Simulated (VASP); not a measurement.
# Mg3CdSe4 (P4/mmm) in VASP: notebook

Mg3CdSe4 is run at these levels: PBE; tasks: single point, relaxation of cell and atoms.

Everything below comes from runs of VASP 6.6.1. Logs are shortened: lines on timing, memory, paths and dates and some standing lists are left out, and cuts for length are marked.

### Step 1. The cell of the first run

It takes space group P4/mmm (No. 123, tetragonal). The conventional cell has a = 3.979 Å, b = 3.979 Å, c = 11.019 Å, α = 90.00°, β = 90.00°, γ = 90.00°. Within 3.6 Å of Mg (site symmetry 4mm) lie 6 Se at 2.73 to 2.81 Å. Mg (site symmetry 4/mmm) has 6 Se at 2.70 to 2.81 Å within 3.6 Å. Within 3.7 Å of Cd (site symmetry 4/mmm) lie 6 Se at 2.81 Å. Within 3.6 Å of Se (site symmetry 4mm) lie 5 Mg at 2.70 to 2.81 Å and 1 Cd at 2.81 Å. Se (site symmetry 4/mmm) has 2 Mg at 2.78 Å and 4 Cd at 2.81 Å within 3.7 Å. Se (site symmetry 4/mmm) has 6 Mg at 2.73 to 2.81 Å within 3.6 Å.

The cell was generated, and may not be a known phase.

### Step 2. Single point, PBE

File INCAR:

```
ALGO = Normal ; EDIFF = 1E-6
ENCUT = 600 ; GGA = PE
GGA_COMPAT = False ; ISIF = 2
ISMEAR = 0 ; LASPH = True
LCHARG = True ; LELF = True
LREAL = False ; LVHAR = True
LWAVE = False ; NBANDS = 31
NELM = 120 ; PREC = Accurate
SIGMA = 0.15
```

File KPOINTS:

```
k-points
0
Gamma
  3 3 1
```

File POSCAR:

```
Mg3CdSe4
1.0
    3.9792269911      0.0000000000      0.0000000000
    0.0000000000      3.9792269911      0.0000000000
    0.0000000000      0.0000000000     11.0186452703
Mg Cd Se
3 1 4
Direct
    0.5000000000      0.5000000000      0.7477229705
    0.0000000000      0.0000000000      0.5000000000
    0.5000000000      0.5000000000      0.2522770295
    0.0000000000      0.0000000000      0.0000000000
    0.0000000000      0.0000000000      0.2552691288
    0.5000000000      0.5000000000      0.0000000000
    0.0000000000      0.0000000000      0.7447308712
    0.5000000000      0.5000000000      0.5000000000
```

Potentials or basis: VASP PAW PBE potentials, release 64 (Mg, Cd, Se).

Launch:

```
> cat potpaw_PBE.64/Mg/POTCAR potpaw_PBE.64/Cd/POTCAR potpaw_PBE.64/Se/POTCAR > POTCAR
> mpirun -np 1 vasp_std > vasp.out
```

OUTCAR:

```text
EDIFF = 1E-6
   ENCUT = 600
   GGA = PE
   ISIF = 2
   ISMEAR = 0
   LASPH = True
   LREAL = False
   NELM = 120
   PREC = Accurate

 ion  position               nearest neighbor table
   1  0.500  0.500  0.748-   8 2.73   6 2.78   7 2.81   7 2.81   7 2.81   7 2.81
   2  0.000  0.000  0.500-   5 2.70   7 2.70   8 2.81   8 2.81   8 2.81   8 2.81
   3  0.500  0.500  0.252-   8 2.73   6 2.78   5 2.81   5 2.81   5 2.81   5 2.81
   4  0.000  0.000  0.000-   5 2.81   7 2.81   6 2.81   6 2.81   6 2.81   6 2.81
   5  0.000  0.000  0.255-   2 2.70   4 2.81   3 2.81   3 2.81   3 2.81   3 2.81
   6  0.500  0.500  0.000-   1 2.78   3 2.78   4 2.81   4 2.81   4 2.81   4 2.81
   7  0.000  0.000  0.745-   2 2.70   4 2.81   1 2.81   1 2.81   1 2.81   1 2.81
   8  0.500  0.500  0.500-   1 2.73   3 2.73   2 2.81   2 2.81   2 2.81   2 2.81

  LATTYP: Found a simple tetragonal cell.
 ALAT       =     3.9792269911
 C/A-ratio  =     2.7690416493

  Lattice vectors:

 A1 = (   3.9792269911,   0.0000000000,   0.0000000000)
 A2 = (   0.0000000000,   3.9792269911,   0.0000000000)
 A3 = (   0.0000000000,   0.0000000000,  11.0186452703)

Analysis of symmetry for initial positions (statically):
=====================================================================
 Subroutine PRICEL returns:
 Original cell was already a primitive cell.

 Routine SETGRP: Setting up the symmetry group for a
 simple tetragonal supercell.

 Subroutine GETGRP returns: Found 16 space group operations
 (whereof 16 operations were pure point group operations)
 out of a pool of 16 trial point group operations.

The static configuration has the point symmetry D_4h.

Analysis of symmetry for dynamics (positions and initial velocities):
=====================================================================
 Subroutine PRICEL returns:
 Original cell was already a primitive cell.

 Routine SETGRP: Setting up the symmetry group for a
 simple tetragonal supercell.

 Subroutine GETGRP returns: Found 16 space group operations
 (whereof 16 operations were pure point group operations)
 out of a pool of 16 trial point group operations.

The dynamic configuration has the point symmetry D_4h.

 Subroutine INISYM returns: Found 16 space group operations
 (whereof 16 operations are pure point group operations),
 and found     1 'primitive' translations

----------------------------------------------------------------------------------------

                                     Primitive cell

  volume of cell :     174.4720

  direct lattice vectors                    reciprocal lattice vectors
     3.979226991  0.000000000  0.000000000     0.251305091  0.000000000  0.000000000
     0.000000000  3.979226991  0.000000000     0.000000000  0.251305091  0.000000000
     0.000000000  0.000000000 11.018645270     0.000000000  0.000000000  0.090755259

  length of vectors
     3.979226991  3.979226991 11.018645270     0.251305091  0.251305091  0.090755259

  position of ions in fractional coordinates (direct lattice)
     0.500000000  0.500000000  0.747722971
     0.000000000  0.000000000  0.500000000
     0.500000000  0.500000000  0.252277030
     0.000000000  0.000000000  0.000000000
     0.000000000  0.000000000  0.255269129
     0.500000000  0.500000000  0.000000000
     0.000000000  0.000000000  0.744730871
     0.500000000  0.500000000  0.500000000

  ion indices of the primitive-cell ions
   primitive index   ion index
                 1           1
                 2           2
                 3           3
                 4           4
                 5           5
                 6           6
                 7           7
                 8           8

----------------------------------------------------------------------------------------

 KPOINTS: k-points

Automatic generation of k-mesh.
 Grid dimensions read from file:
 generate k-points for:    3    3    1

 Generating k-lattice:

  Cartesian coordinates                     Fractional coordinates (reciprocal lattice)
     0.083768364  0.000000000  0.000000000     0.333333333  0.000000000  0.000000000
     0.000000000  0.083768364  0.000000000     0.000000000  0.333333333  0.000000000
     0.000000000  0.000000000  0.090755259     0.000000000  0.000000000  1.000000000

  Length of vectors
     0.083768364  0.083768364  0.090755259

  Shift w.r.t. Gamma in fractional coordinates (k-lattice)
     0.000000000  0.000000000  0.000000000

 Subroutine IBZKPT returns following result:
 ===========================================

 Found      3 irreducible k-points:

 Following reciprocal coordinates:
            Coordinates               Weight
  0.000000  0.000000  0.000000      1.000000
  0.333333  0.000000  0.000000      4.000000
  0.333333  0.333333  0.000000      4.000000
   k-points           NKPTS =      3   k-points in BZ     NKDIM =      3   number of bands    NBANDS=     31
   number of dos      NEDOS =    301   number of ions     NIONS =      8
   total plane-waves  NPLWV =  92160
   dimension x,y,z NGX =    32 NGY =   32 NGZ =   90
   dimension x,y,z NGXF=    64 NGYF=   64 NGZF=  180
   ions per type =               3   1   4
   NGX,Y,Z   is equivalent  to a cutoff of  13.37, 13.37, 13.58 a.u.
   NGXF,Y,Z  is equivalent  to a cutoff of  26.74, 26.74, 27.16 a.u.
 SYSTEM =  unknown system
   PREC   = accura    normal or accurate (medium, high low for compatibility)
   ISTART =      0    job   : 0-new  1-cont  2-samecut
   ICHARG =      2    charge: 1-file 2-atom 10-const
   ISPIN  =      1    spin polarized calculation?
   LNONCOLLINEAR =      F non collinear calculations
   LSORBIT =      F    spin-orbit coupling
   LASPH  =      T    aspherical Exc in radial PAW
   ENCUT  =  600.0 eV  44.10 Ry    6.64 a.u.   7.95  7.95 22.01*2*pi/ulx,y,z
   NELM   =    120;   NELMIN=  2; NELMDL= -5     # of ELM steps
   EDIFF  = 0.1E-05   stopping-criterion for ELM
   LREAL  =      F    real-space projection
   EDIFFG = 0.1E-04   stopping-criterion for IOM
   NSW    =      0    number of steps for IOM
   IBRION =     -1    ionic relax: 0-MD 1-quasi-New 2-CG
   NFREE  =      0    steps in history (QN), initial steepest desc. (CG)
   ISIF   =      2    stress and relaxation
   ISYM   =      2    0-nonsym 1-usesym 2-fastsym
   POTIM  = 0.5000    time-step for ionic-motion
   TEBEG  =    0.0;   TEEND  =   0.0 temperature during run
   PSTRESS=    0.0 pullay stress
   NELECT =      42.0000    total number of electrons
   NUPDOWN=      -1.0000    fix difference up-down
   EMIN   =  10.00;   EMAX   =-10.00  energy-range for DOS
   EFERMI =   0.00;   METHOD = LEGACY
   ISMEAR =     0;   SIGMA  =   0.15  broadening in eV -4-tet -1-fermi 0-gaus
   EFERMI_NEDOS =   21; number of points for ismear=-14 and -15
   IALGO  =     38    algorithm
   IMIX   =      4    mixing-type and parameters
     AMIX     =   0.40;   BMIX     =  1.00
     AMIX_MAG =   1.60;   BMIX_MAG =  1.00
  volume/ion in A,a.u.               =      21.81       147.17
  Fermi-wavevector in a.u.,A,eV,Ry     =   1.018395  1.924487 14.110975  1.037127
  Thomas-Fermi vector in A             =   2.151850
   LORBIT       =      0    0 simple, 1 ext, 2 COOP (PROOUT), +10 PAW based schemes
   GGA     = PE    functional components
   LHFCALC =     F    Hartree Fock is set to
   AEXX    =    0.0000 exact exchange contribution
   IVDW    =     0    specifies the selected vdW correction
   LEPSILON=     F    determine dielectric tensor
   LRPA    =     F    only Hartree local field effects (RPA)
 non-spin polarized calculation
 Gauss-broadening in eV      SIGMA  =   0.15
  energy-cutoff  :      600.00
  volume of cell :      174.47
 maximum number of plane-waves:      5837
 NGX is ok and might be reduce to    32

 number of electron      42.0000007 magnetization

 Free energy of the ion-electron system (eV)
  ---------------------------------------------------
  ext. energy  EPLUGINS =         0.00000000
  ---------------------------------------------------
  free energy    TOTEN  =       -27.17365144 eV

  energy without entropy =      -27.17360702  energy(sigma->0) =      -27.17362923

 E-fermi :   3.1300     XC(G=0):  -9.4860

 val. band max:        2.7216771737   @ k =   0.3333   0.0000   0.0000
 cond. band min:       3.5003008170   @ k =   0.0000   0.0000   0.0000
 fundamental gap:      0.7786236433
 Fermi energy:         3.1300055094

 k-point     1 :       0.0000    0.0000    0.0000
  band No.  band energies     occupation
      1     -10.0205      2.00000
      2      -9.5038      2.00000
      3      -9.3845      2.00000
      4      -8.7728      2.00000
      5      -5.1491      2.00000
      6      -5.0524      2.00000
[... 23 lines left out ...]
     30       9.6522      0.00000
     31      10.3380      0.00000

 k-point     2 :       0.3333    0.0000    0.0000
  band No.  band energies     occupation
      1      -9.5142      2.00000
      2      -9.1675      2.00000
      3      -9.1101      2.00000
      4      -8.8028      2.00000
      5      -5.2477      2.00000
      6      -5.1932      2.00000
[... 23 lines left out ...]
     30       9.0759      0.00000
     31       9.5358      0.00000

 k-point     3 :       0.3333    0.3333    0.0000
  band No.  band energies     occupation
      1      -9.2436      2.00000
      2      -9.0077      2.00000
      3      -8.8832      2.00000
      4      -8.7193      2.00000
      5      -5.1350      2.00000
      6      -5.0615      2.00000
[... 23 lines left out ...]
     30      10.1808      0.00000
     31      10.3190      0.00000

------------------------ aborting loop because EDIFF is reached ----------------------------------------

  FORCE on cell =-STRESS in cart. coord.  units (eV):
  Direction    XX          YY          ZZ          XY          YZ          ZX
  --------------------------------------------------------------------------------------
  -------------------------------------------------------------------------------------
  Total        0.4477557      0.4477557     -0.7093838      0.0000000      0.0000000      0.0000000
  in kB        4.1117442      4.1117442     -6.5142772      0.0000000      0.0000000      0.0000000
  external PRESSURE =       0.5697370 kB  Pullay stress =       0.0000000 kB

 VOLUME and BASIS-vectors are now :
 -----------------------------------------------------------------------------
  energy-cutoff  :      600.00
  volume of cell :      174.47
      direct lattice vectors                 reciprocal lattice vectors
     3.979226991  0.000000000  0.000000000     0.251305091  0.000000000  0.000000000
     0.000000000  3.979226991  0.000000000     0.000000000  0.251305091  0.000000000
     0.000000000  0.000000000 11.018645270     0.000000000  0.000000000  0.090755259

 POSITION                                       TOTAL-FORCE (eV/Angst)
 -----------------------------------------------------------------------------------
      1.98961      1.98961      8.23889        -0.000000      0.000000     -0.020425
      0.00000      0.00000      5.50932         0.000000      0.000000     -0.000000
      1.98961      1.98961      2.77975         0.000000     -0.000000      0.020425
      0.00000      0.00000      0.00000         0.000000      0.000000     -0.000000
      0.00000      0.00000      2.81272         0.000000      0.000000      0.022947
      1.98961      1.98961      0.00000         0.000000      0.000000     -0.000000
      0.00000      0.00000      8.20593         0.000000      0.000000     -0.022947
      1.98961      1.98961      5.50932         0.000000      0.000000     -0.000000
 -----------------------------------------------------------------------------------
    total drift:                                0.000000     -0.000000     -0.000000

  FREE ENERGIE OF THE ION-ELECTRON SYSTEM (eV)
  ---------------------------------------------------
  free  energy   TOTEN  =       -27.1736514410 eV

  energy  without entropy=      -27.1736070213  energy(sigma->0) =      -27.17362923
```

Wall time 51 s (1 thread of Intel Xeon (Emerald Rapids), shared host); peak memory 0.3 GiB.

What came out:

* Free energy: -27.1737 eV
* Pressure: 0.1 GPa
* Largest force: 0.023 eV/Å
* Band gap on the k mesh: 0.78 eV (least direct gap 0.86 eV)

Forces in eV/Å, atoms in the order of the input:
```
Mg   0.000  0.000 -0.020
Mg   0.000  0.000  0.000
Mg   0.000  0.000  0.020
Cd   0.000  0.000  0.000
Se   0.000  0.000  0.023
Se   0.000  0.000  0.000
Se   0.000  0.000 -0.023
Se   0.000  0.000  0.000
```

Stress tensor (GPa, compression positive):
```
 0.41  0.00  0.00
 0.00  0.41  0.00
 0.00  0.00 -0.65
```

Caveat: the k points lie up to 0.57 Å⁻¹ apart; semilocal functionals underestimate gaps, and a narrow one can read as zero. A k mesh can miss the band edges.

### Step 3. Relaxation of cell and atoms, PBE

This run uses another cell than the first one, of 19.03 Å³/atom.

File INCAR:

```
PREC = Accurate
ENCUT = 600
EDIFF = 1E-7
ISMEAR = 0
SIGMA = 0.15
LREAL = F
LASPH = T
NELM = 120
ALGO = Normal
ISIF = 3
LWAVE = F
LCHARG = F
GGA = PE
IBRION = 2
NSW = 36
EDIFFG = -0.08
GGA_COMPAT = F
NELMIN = 4
```

File KPOINTS:

```
Automatic mesh
0
Gamma
  3 3 1
```

File POSCAR:

```
Mg3CdSe4
1.0
    3.7762865100      0.0000000000      0.0000000000
    0.0000000000      3.7762865100      0.0000000000
    0.0000000000      0.0000000000     10.6733151200
Mg Cd Se
3 1 4
Direct
    0.5000000000      0.5000000000      0.7504299900
    0.0000000000      0.0000000000      0.5000000000
    0.5000000000      0.5000000000      0.2495700100
    0.0000000000      0.0000000000      0.0000000000
    0.0000000000      0.0000000000      0.2530800100
    0.5000000000      0.5000000000      0.0000000000
    0.0000000000      0.0000000000      0.7469199900
    0.5000000000      0.5000000000      0.5000000000
```

Potentials or basis: VASP PAW PBE potentials, release 64 (Mg, Cd, Se).

Launch:

```
> cat potpaw_PBE.64/Mg/POTCAR potpaw_PBE.64/Cd/POTCAR potpaw_PBE.64/Se/POTCAR > POTCAR
> mpirun -np 1 vasp_std > vasp.out
```

Wall time 2.8 min (1 thread of Intel Xeon (Emerald Rapids), shared host); peak memory 0.28 GiB.

The run converged. Its results:

| Property | Result |
| --- | --- |
| Free energy | -27.1753 eV |
| Relaxed volume | 21.86 Å³/atom |
| Relaxed cell | a = 4.002 Å, b = 4.002 Å, c = 10.919 Å, α = 90.00°, β = 90.00°, γ = 90.00° |
| Space group after relaxing (to 0.1 Å) | P4/mmm (No. 123) |
| Energy gained by relaxing | 92.7 meV/atom |
| Ionic steps | 6 |
| Pressure after relaxing | 0.0 GPa |
| Largest force after relaxing | 0.069 eV/Å |
| Band gap on the k mesh | 0.79 eV (least direct gap 0.83 eV) |

Forces on the atoms (eV/Å):
```
Mg   0.000  0.000 -0.069
Mg   0.000  0.000  0.000
Mg   0.000  0.000  0.069
Cd   0.000  0.000  0.000
Se   0.000  0.000  0.038
Se   0.000  0.000  0.000
Se   0.000  0.000 -0.038
Se   0.000  0.000  0.000
```

Stress tensor (GPa, compression positive):
```
-0.03  0.00  0.00
 0.00 -0.03  0.00
 0.00  0.00  0.07
```

The path:
| step | energy change (eV) | largest force (eV/Å) | pressure (GPa) | volume (Å³) |
| --- | --- | --- | --- | --- |
| 1 | 0.0000 | 0.2905 | 11.31 | 152.21 |
| 2 | -0.6516 | 0.1023 | -2.75 | 183.73 |
| 3 | -0.7273 | 0.1061 | -0.06 | 174.82 |
| 4 | -0.7272 | 0.1059 | -0.22 | 175.30 |
| 5 | -0.7375 | 0.0893 | -0.13 | 175.08 |
| 6 | -0.7414 | 0.0690 | 0.00 | 174.85 |

Final structure:
```cif
data_structure
_symmetry_space_group_name_H-M 'P 1'
_symmetry_Int_Tables_number 1
_cell_length_a 4.0018
_cell_length_b 4.0018
_cell_length_c 10.9187
_cell_angle_alpha 90.000
_cell_angle_beta 90.000
_cell_angle_gamma 90.000
_cell_volume 174.85
loop_
_atom_site_label
_atom_site_type_symbol
_atom_site_fract_x
_atom_site_fract_y
_atom_site_fract_z
_atom_site_occupancy
Mg1 Mg 0.50000 0.50000 0.74906 1
Mg2 Mg 0.00000 0.00000 0.50000 1
Mg3 Mg 0.50000 0.50000 0.25094 1
Cd1 Cd 0.00000 0.00000 0.00000 1
Se1 Se 0.00000 0.00000 0.25469 1
Se2 Se 0.50000 0.50000 0.00000 1
Se3 Se 0.00000 0.00000 0.74531 1
Se4 Se 0.50000 0.50000 0.50000 1
```

Levels at points of the mesh, in eV from the valence-band top:
```
           k point  band 19  band 20  band 21  band 22  band 23  band 24
(0.00, 0.00, 0.00)    -0.26    -0.04    -0.04     0.79     1.87     3.74
```

Caveat: the k points lie up to 0.58 Å⁻¹ apart in the final cell; semilocal functionals underestimate gaps, and a narrow one can read as zero; the relaxation stopped at a loose force limit of 0.08 eV/Å, so its end isn't a converged minimum.
